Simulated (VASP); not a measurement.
# InSb3 (P4/mmm) in VASP: a series of runs

The runs below take InSb3 through single point, with PBE+D3(BJ).

Program: VASP 6.6.1. These are calculated values, not measurements. Logs are shortened: lines on timing, memory, paths and dates and some standing lists are left out, and cuts for length are marked.

## 1. The cell of the first run

Symmetry: P4/mmm, No. 123, tetragonal system. The conventional cell has a = 4.923 Å, b = 4.923 Å, c = 4.355 Å, α = 90.00°, β = 90.00°, γ = 90.00°. In (site symmetry 4/mmm) has 12 Sb at 3.29 to 3.48 Å and 2 In at 4.35 Å within 4.4 Å. Sb (site symmetry mmm) has 4 In at 3.29 Å and 10 Sb at 3.29 to 4.35 Å within 4.4 Å. Sb (site symmetry 4/mmm) has 10 Sb at 3.29 to 4.35 Å and 4 In at 3.48 Å within 4.4 Å.

## 2. Single point, PBE+D3(BJ) (strain +0.040 along x and y, -0.080 along z)

INCAR

```
SYSTEM = InSb3
PREC = Accurate
ENCUT = 520
EDIFF = 1E-7
ISMEAR = 0
SIGMA = 0.15
LREAL = .False.
LASPH = .True.
NELM = 100
ALGO = Normal
ISIF = 2
LWAVE = .False.
LCHARG = .False.
GGA = PE
IVDW = 12
NBANDS = 22
```

KPOINTS

```
regular mesh
0
Gamma
  10 10 10
  0 0 0
```

POSCAR

```
InSb3
1.0
    4.9226455469      0.0000000000      0.0000000000
    0.0000000000      4.9226455469      0.0000000000
    0.0000000000      0.0000000000      4.3546479838
In Sb
1 3
Direct
    0.0000000000      0.0000000000      0.0000000000
    0.5000000000      0.0000000000      0.5000000000
    0.0000000000      0.5000000000      0.5000000000
    0.5000000000      0.5000000000      0.0000000000
```

Potentials or basis: VASP PAW PBE potentials, release 64 (In_d, Sb).

Launch:

```sh
$ cat potpaw_PBE.64/In_d/POTCAR potpaw_PBE.64/Sb/POTCAR > POTCAR
$ mpirun -np 1 vasp_std > vasp.out
```

OUTCAR:

```text
SYSTEM = InSb3
   PREC = Accurate
   ENCUT = 520
   EDIFF = 1E-7
   ISMEAR = 0
   LREAL = .False.
   LASPH = .True.
   NELM = 100
   ISIF = 2
   GGA = PE
   IVDW = 12
 IVDW          = 12

 ion  position               nearest neighbor table
   1  0.000  0.000  0.000-   2 3.29   3 3.29   2 3.29   3 3.29   3 3.29   3 3.29   2 3.29   2 3.29
                             4 3.48   4 3.48   4 3.48   4 3.48
   2  0.500  0.000  0.500-   1 3.29   4 3.29   1 3.29   4 3.29   4 3.29   4 3.29   1 3.29   1 3.29
                             3 3.48   3 3.48   3 3.48   3 3.48
   3  0.000  0.500  0.500-   1 3.29   4 3.29   1 3.29   4 3.29   1 3.29   1 3.29   4 3.29   4 3.29
                             2 3.48   2 3.48   2 3.48   2 3.48
   4  0.500  0.500  0.000-   2 3.29   3 3.29   2 3.29   3 3.29   2 3.29   2 3.29   3 3.29   3 3.29
                             1 3.48   1 3.48   1 3.48   1 3.48

  LATTYP: Found a simple tetragonal cell.
 ALAT       =     4.9226455469
 C/A-ratio  =     0.8846153846

  Lattice vectors:

 A1 = (   4.9226455469,   0.0000000000,   0.0000000000)
 A2 = (   0.0000000000,   4.9226455469,   0.0000000000)
 A3 = (   0.0000000000,   0.0000000000,   4.3546479838)

Analysis of symmetry for initial positions (statically):
=====================================================================
 Subroutine PRICEL returns:
 Original cell was already a primitive cell.

 Routine SETGRP: Setting up the symmetry group for a
 simple tetragonal supercell.

 Subroutine GETGRP returns: Found 16 space group operations
 (whereof 16 operations were pure point group operations)
 out of a pool of 16 trial point group operations.

The static configuration has the point symmetry D_4h.

Analysis of symmetry for dynamics (positions and initial velocities):
=====================================================================
 Subroutine PRICEL returns:
 Original cell was already a primitive cell.

 Routine SETGRP: Setting up the symmetry group for a
 simple tetragonal supercell.

 Subroutine GETGRP returns: Found 16 space group operations
 (whereof 16 operations were pure point group operations)
 out of a pool of 16 trial point group operations.

The dynamic configuration has the point symmetry D_4h.

 Subroutine INISYM returns: Found 16 space group operations
 (whereof 16 operations are pure point group operations),
 and found     1 'primitive' translations

----------------------------------------------------------------------------------------

                                     Primitive cell

  volume of cell :     105.5237

  direct lattice vectors                    reciprocal lattice vectors
     4.922645547  0.000000000  0.000000000     0.203142800  0.000000000  0.000000000
     0.000000000  4.922645547  0.000000000     0.000000000  0.203142800  0.000000000
     0.000000000  0.000000000  4.354647984     0.000000000  0.000000000  0.229639687

  length of vectors
     4.922645547  4.922645547  4.354647984     0.203142800  0.203142800  0.229639687

  position of ions in fractional coordinates (direct lattice)
     0.000000000  0.000000000  0.000000000
     0.500000000  0.000000000  0.500000000
     0.000000000  0.500000000  0.500000000
     0.500000000  0.500000000  0.000000000

  ion indices of the primitive-cell ions
   primitive index   ion index
                 1           1
                 2           2
                 3           3
                 4           4

----------------------------------------------------------------------------------------

 KPOINTS: regular mesh

Automatic generation of k-mesh.
 Grid dimensions read from file:
 generate k-points for:   10   10   10

 Generating k-lattice:

  Cartesian coordinates                     Fractional coordinates (reciprocal lattice)
     0.020314280  0.000000000  0.000000000     0.100000000  0.000000000  0.000000000
     0.000000000  0.020314280  0.000000000     0.000000000  0.100000000  0.000000000
     0.000000000  0.000000000  0.022963969     0.000000000  0.000000000  0.100000000

  Length of vectors
     0.020314280  0.020314280  0.022963969

  Shift w.r.t. Gamma in fractional coordinates (k-lattice)
     0.000000000  0.000000000  0.000000000

 Subroutine IBZKPT returns following result:
 ===========================================

 Found    126 irreducible k-points:

 Following reciprocal coordinates:
            Coordinates               Weight
  0.000000  0.000000  0.000000      1.000000
  0.100000  0.000000  0.000000      4.000000
  0.200000  0.000000  0.000000      4.000000
  0.300000  0.000000  0.000000      4.000000
  0.400000  0.000000  0.000000      4.000000
  0.500000  0.000000  0.000000      2.000000
[... 16 lines left out ...]
  0.100000  0.000000  0.100000      8.000000
  0.200000  0.000000  0.100000      8.000000
 [... further k-points ...]
   k-points           NKPTS =    126   k-points in BZ     NKDIM =    126   number of bands    NBANDS=     22
   number of dos      NEDOS =    301   number of ions     NIONS =      4
   total plane-waves  NPLWV =  51200
   dimension x,y,z NGX =    40 NGY =   40 NGZ =   32
   dimension x,y,z NGXF=    80 NGYF=   80 NGZF=   64
   ions per type =               1   3
   NGX,Y,Z   is equivalent  to a cutoff of  13.51, 13.51, 12.22 a.u.
   NGXF,Y,Z  is equivalent  to a cutoff of  27.02, 27.02, 24.43 a.u.
 SYSTEM =  InSb3
   PREC   = accura    normal or accurate (medium, high low for compatibility)
   ISTART =      0    job   : 0-new  1-cont  2-samecut
   ICHARG =      2    charge: 1-file 2-atom 10-const
   ISPIN  =      1    spin polarized calculation?
   LNONCOLLINEAR =      F non collinear calculations
   LSORBIT =      F    spin-orbit coupling
   LASPH  =      T    aspherical Exc in radial PAW
   ENCUT  =  520.0 eV  38.22 Ry    6.18 a.u.   9.15  9.15  8.10*2*pi/ulx,y,z
   NELM   =    100;   NELMIN=  2; NELMDL= -5     # of ELM steps
   EDIFF  = 0.1E-06   stopping-criterion for ELM
   LREAL  =      F    real-space projection
   EDIFFG = 0.1E-05   stopping-criterion for IOM
   NSW    =      0    number of steps for IOM
   IBRION =     -1    ionic relax: 0-MD 1-quasi-New 2-CG
   NFREE  =      0    steps in history (QN), initial steepest desc. (CG)
   ISIF   =      2    stress and relaxation
   ISYM   =      2    0-nonsym 1-usesym 2-fastsym
   POTIM  = 0.5000    time-step for ionic-motion
   TEBEG  =    0.0;   TEEND  =   0.0 temperature during run
   PSTRESS=    0.0 pullay stress
   NELECT =      28.0000    total number of electrons
   NUPDOWN=      -1.0000    fix difference up-down
   EMIN   =  10.00;   EMAX   =-10.00  energy-range for DOS
   EFERMI =   0.00;   METHOD = LEGACY
   ISMEAR =     0;   SIGMA  =   0.15  broadening in eV -4-tet -1-fermi 0-gaus
   EFERMI_NEDOS =   21; number of points for ismear=-14 and -15
   IALGO  =     38    algorithm
   IMIX   =      4    mixing-type and parameters
     AMIX     =   0.40;   BMIX     =  1.00
     AMIX_MAG =   1.60;   BMIX_MAG =  1.00
  volume/ion in A,a.u.               =      26.38       178.03
  Fermi-wavevector in a.u.,A,eV,Ry     =   1.051988  1.987969 15.057278  1.106679
  Thomas-Fermi vector in A             =   2.187053
   LORBIT       =      0    0 simple, 1 ext, 2 COOP (PROOUT), +10 PAW based schemes
   GGA     = PE    functional components
   LHFCALC =     F    Hartree Fock is set to
   AEXX    =    0.0000 exact exchange contribution
   IVDW    =    12    specifies the selected vdW correction
   LEPSILON=     F    determine dielectric tensor
   LRPA    =     F    only Hartree local field effects (RPA)
 non-spin polarized calculation
 Gauss-broadening in eV      SIGMA  =   0.15
  energy-cutoff  :      520.00
  volume of cell :      105.52
 maximum number of plane-waves:      2868
 NGX is ok and might be reduce to    40

 number of electron      27.9999993 magnetization

 Free energy of the ion-electron system (eV)
  ---------------------------------------------------
  ext. energy  EPLUGINS =         0.00000000
  ---------------------------------------------------
  free energy    TOTEN  =       -14.21889529 eV

  energy without entropy =      -14.19383124  energy(sigma->0) =      -14.20636327

 E-fermi :   8.4427     XC(G=0): -10.2888

 val. band max:        8.4394969270   @ k =   0.5000   0.0000   0.1000
 cond. band min:       8.4463982259   @ k =   0.5000   0.1000   0.1000
 fundamental gap:      0.0069012988
 Fermi energy:         8.4426896444

 k-point     1 :       0.0000    0.0000    0.0000
  band No.  band energies     occupation
      1      -6.1276      2.00000
      2      -6.1037      2.00000
      3      -6.0913      2.00000
      4      -6.0896      2.00000
      5      -6.0896      2.00000
      6      -4.0720      2.00000
[... 14 lines left out ...]
     21      13.7774      0.00000
     22      14.1766      0.00000

 k-point     2 :       0.1000    0.0000    0.0000
  band No.  band energies     occupation
      1      -6.1261      2.00000
      2      -6.1032      2.00000
      3      -6.0923      2.00000
      4      -6.0907      2.00000
      5      -6.0896      2.00000
      6      -4.0134      2.00000
[... 14 lines left out ...]
     21      13.9482      0.00000
     22      14.2193      0.00000

 k-point     3 :       0.2000    0.0000    0.0000
  band No.  band energies     occupation
      1      -6.1224      2.00000
      2      -6.1018      2.00000
      3      -6.0947      2.00000
      4      -6.0936      2.00000
      5      -6.0895      2.00000
      6      -3.8391      2.00000
[... 14 lines left out ...]
     21      14.2103      0.00000
     22      14.3456      0.00000

 k-point     4 :       0.3000    0.0000    0.0000
  band No.  band energies     occupation
      1      -6.1181      2.00000
      2      -6.1000      2.00000
      3      -6.0977      2.00000
      4      -6.0973      2.00000
      5      -6.0895      2.00000
      6      -3.5569      2.00000
[... 14 lines left out ...]
     21      14.1032      0.00000
     22      14.5544      0.00000

 k-point     5 :       0.4000    0.0000    0.0000
  band No.  band energies     occupation
      1      -6.1147      2.00000
      2      -6.1002      2.00000
      3      -6.1001      2.00000
      4      -6.0984      2.00000
      5      -6.0894      2.00000
      6      -3.1991      2.00000
[... 14 lines left out ...]
     21      13.5897      0.00000
     22      14.7849      0.00000

 k-point     6 :       0.5000    0.0000    0.0000
  band No.  band energies     occupation
      1      -6.1135      2.00000
      2      -6.1013      2.00000
      3      -6.1010      2.00000
      4      -6.0978      2.00000
      5      -6.0894      2.00000
      6      -2.9593      2.00000
[... 14 lines left out ...]
     21      13.3627      0.00000
     22      14.9228      0.00000

 k-point     7 :       0.1000    0.1000    0.0000
  band No.  band energies     occupation
      1      -6.1246      2.00000
      2      -6.1027      2.00000
      3      -6.0933      2.00000
      4      -6.0908      2.00000
      5      -6.0906      2.00000
      6      -3.9546      2.00000
[... 324 lines left out ...]
      6      -1.9953      2.00000
[... 14 lines left out ...]
     21      12.7851      0.00000
     22      14.9234      0.00000

 k-point    21 :       0.5000    0.5000    0.0000
  band No.  band energies     occupation
      1      -6.1233      2.00000
      2      -6.1005      2.00000
      3      -6.1005      2.00000
      4      -6.0949      2.00000
      5      -6.0922      2.00000
      6      -1.5149      2.00000
[... 14 lines left out ...]
     21      12.8589      0.00000
     22      14.9070      0.00000

 k-point    22 :       0.0000    0.0000    0.1000
  band No.  band energies     occupation
      1      -6.1263      2.00000
      2      -6.1003      2.00000
      3      -6.0920      2.00000
      4      -6.0920      2.00000
      5      -6.0912      2.00000
      6      -3.9953      2.00000
[... 14 lines left out ...]
     21      14.3076      0.00000
     22      14.7177      0.00000

 k-point    23 :       0.1000    0.0000    0.1000
  band No.  band energies     occupation
      1      -6.1249      2.00000
      2      -6.0998      2.00000
      3      -6.0934      2.00000
      4      -6.0923      2.00000
      5      -6.0919      2.00000
      6      -3.9366      2.00000
[... 14 lines left out ...]
     21      14.1507      0.00000
     22      14.3099      0.00000

 k-point    24 :       0.2000    0.0000    0.1000
  band No.  band energies     occupation
      1      -6.1213      2.00000
      2      -6.0983      2.00000
      3      -6.0969      2.00000
      4      -6.0946      2.00000
      5      -6.0919      2.00000
      6      -3.7621      2.00000
[... 14 lines left out ...]
     21      14.0628      0.00000
     22      14.4536      0.00000

 [... further k-points ...]

------------------------ aborting loop because EDIFF is reached ----------------------------------------

 Edisp (eV)   -1.92153

 E8    (eV) :    -0.9018

  FORCE on cell =-STRESS in cart. coord.  units (eV):
  Direction    XX          YY          ZZ          XY          YZ          ZX
  --------------------------------------------------------------------------------------
  -------------------------------------------------------------------------------------
  Total       0.26388     0.26388    -0.30527     0.00000    -0.00000     0.00000
  in kB       4.00646     4.00646    -4.63502     0.00000    -0.00000     0.00000
  external pressure =        1.13 kB  Pullay stress =        0.00 kB

 VOLUME and BASIS-vectors are now :
 -----------------------------------------------------------------------------
  energy-cutoff  :      520.00
  volume of cell :      105.52
      direct lattice vectors                 reciprocal lattice vectors
     4.922645547  0.000000000  0.000000000     0.203142800  0.000000000  0.000000000
     0.000000000  4.922645547  0.000000000     0.000000000  0.203142800  0.000000000
     0.000000000  0.000000000  4.354647984     0.000000000  0.000000000  0.229639687

 POSITION                                       TOTAL-FORCE (eV/Angst)
 -----------------------------------------------------------------------------------
      0.00000      0.00000      0.00000         0.000000      0.000000      0.000000
      2.46132      0.00000      2.17732         0.000000      0.000000      0.000000
      0.00000      2.46132      2.17732         0.000000      0.000000      0.000000
      2.46132      2.46132      0.00000         0.000000      0.000000      0.000000
 -----------------------------------------------------------------------------------
    total drift:                               -0.000000     -0.000000     -0.000000

  FREE ENERGIE OF THE ION-ELECTRON SYSTEM (eV)
  ---------------------------------------------------
  free  energy   TOTEN  =       -16.1404269626 eV

  energy  without entropy=      -16.1153629112  energy(sigma->0) =      -16.12789494
```

Run time: 94 s. Hardware: 1 thread of Intel Xeon 6975P-C (Granite Rapids), shared host; peak memory 0.42 GiB.

What came out:

```yaml
Free_energy: -16.1404 eV
Pressure: 0.1 GPa
Band_gap_on_the_k_mesh: zero (bands 14 and 15 overlap by 4.17 eV)
Dispersion_energy_per_atom: -0.480 eV
```

Caveat: the cell differs from its parent crystal (strain +0.040 along x and y, -0.080 along z); spin-orbit coupling is left out, which moves the levels of the heavy elements.

## 3. Single point, PBE+D3(BJ) (strain +0.040 along x and y, -0.040 along z)

INCAR

```
PREC = Accurate
ENCUT = 520
EDIFF = 1E-7
ISMEAR = 0
SIGMA = 0.15
LREAL = False
LASPH = True
NELM = 80
ALGO = Normal
ISIF = 2
LWAVE = False
LCHARG = False
GGA = PE
IVDW = 12
NBANDS = 22
```

KPOINTS

```
Automatic mesh
0
Gamma
  10 10 10
```

POSCAR: that of step 2 with these lines changed.

```diff
@@ -4,3 +4,3 @@
     0.0000000000      4.9226455469      0.0000000000
-    0.0000000000      0.0000000000      4.3546479838
+    0.0000000000      0.0000000000      4.5439805049
 In Sb
```

Potentials or basis: VASP PAW PBE potentials, release 64 (In_d, Sb).

Launch:

```sh
$ cat potpaw_PBE.64/In_d/POTCAR potpaw_PBE.64/Sb/POTCAR > POTCAR
$ mpirun -np 1 vasp_std > vasp.out
```

Wall time 1.9 min (1 thread of Intel Xeon 6975P-C (Granite Rapids), shared host); peak memory 0.44 GiB.

The run converged. Its results:

```
Free energy                : -16.1019 eV
Pressure                   : -2.1 GPa
Band gap on the k mesh     : zero (bands 14 and 15 overlap by 4.13 eV)
Dispersion energy per atom : -0.460 eV
```

Stress tensor (GPa, compression positive):
```
-2.00  0.00  0.00
 0.00 -2.00  0.00
 0.00  0.00 -2.21
```

Levels at points of the mesh, in eV from the Fermi level:
```tsv
k point	band 12	band 13	band 14	band 15	band 16	band 17
(0.00, 0.00, 0.00)	-3.47	0.24	0.24	0.55	1.89	2.01
(0.50, 0.00, 0.00)	-2.37	-1.71	-0.81	-0.65	1.79	2.25
(0.50, 0.50, 0.00)	-1.07	-1.06	-0.81	-0.81	0.32	1.48
(0.00, 0.00, 0.50)	-2.12	-2.12	-1.42	-1.07	1.81	1.81
(0.50, 0.00, 0.50)	-1.84	-1.44	-1.23	-1.14	-0.75	0.92
(0.50, 0.50, 0.50)	-4.89	-4.75	2.98	3.07	3.74	3.74
```

Caveat: the cell differs from its parent crystal (strain +0.040 along x and y, -0.040 along z); spin-orbit coupling is left out, which moves the levels of the heavy elements.

## 4. Single point, PBE+D3(BJ) (strain +0.080 along x and y, -0.080 along z)

INCAR

```
PREC = Accurate
ENCUT = 520
EDIFF = 1E-6
ISMEAR = 0
SIGMA = 0.15
LREAL = F
LASPH = T
NELM = 80
ALGO = Normal
ISIF = 2
LWAVE = F
LCHARG = F
GGA = PE
IVDW = 12
NBANDS = 22
```

KPOINTS is that of step 3.

POSCAR

```
InSb3
1.0
    5.1119780680      0.0000000000      0.0000000000
    0.0000000000      5.1119780680      0.0000000000
    0.0000000000      0.0000000000      4.3546479838
In Sb
1 3
Direct
    0.0000000000      0.0000000000      0.0000000000
    0.5000000000      0.0000000000      0.5000000000
    0.0000000000      0.5000000000      0.5000000000
    0.5000000000      0.5000000000      0.0000000000
```

Launch:

```sh
$ cat potpaw_PBE.64/In_d/POTCAR potpaw_PBE.64/Sb/POTCAR > POTCAR
$ mpirun -np 1 vasp_std > vasp.out
```

It took 81 s on 1 thread of Intel Xeon 6975P-C (Granite Rapids), shared host; peak memory 0.43 GiB.

The run converged. Its results:

| Item | Value |
| --- | --- |
| Free energy | -16.0565 eV |
| Pressure | -3.8 GPa |
| Band gap on the k mesh | zero (bands 14 and 15 overlap by 3.62 eV) |
| Dispersion energy per atom | -0.446 eV |

Stress tensor (GPa, compression positive):
```
-3.45  0.00  0.00
 0.00 -3.45  0.00
 0.00  0.00 -4.35
```

Levels at points of the mesh, in eV from the Fermi level:
```csv
k point,band 10,band 11,band 12,band 13,band 14,band 15,band 16,band 17,band 18,band 19
"(0.00, 0.00, 0.00)",-4.47,-3.29,-3.11,-0.16,-0.16,0.74,2.08,2.53,2.53,3.70
"(0.50, 0.00, 0.00)",-3.37,-2.49,-1.97,-1.13,-0.32,-0.31,1.44,2.13,2.31,3.11
"(0.50, 0.50, 0.00)",-1.24,-0.60,-0.55,-0.55,-0.38,-0.38,0.99,1.96,2.06,2.24
"(0.00, 0.00, 0.50)",-2.64,-2.64,-1.98,-1.98,-1.62,-1.23,1.43,1.43,2.23,2.29
"(0.50, 0.00, 0.50)",-2.90,-2.06,-1.96,-1.40,-1.24,-1.09,-1.04,0.91,3.34,3.49
"(0.50, 0.50, 0.50)",-4.81,-4.81,-4.58,-4.56,2.40,2.49,3.41,3.41,4.09,6.05
```

Caveat: the cell differs from its parent crystal (strain +0.080 along x and y, -0.080 along z); the cell stands under tension; spin-orbit coupling is left out, which moves the levels of the heavy elements.

(Part 1 of 2 ends here.)
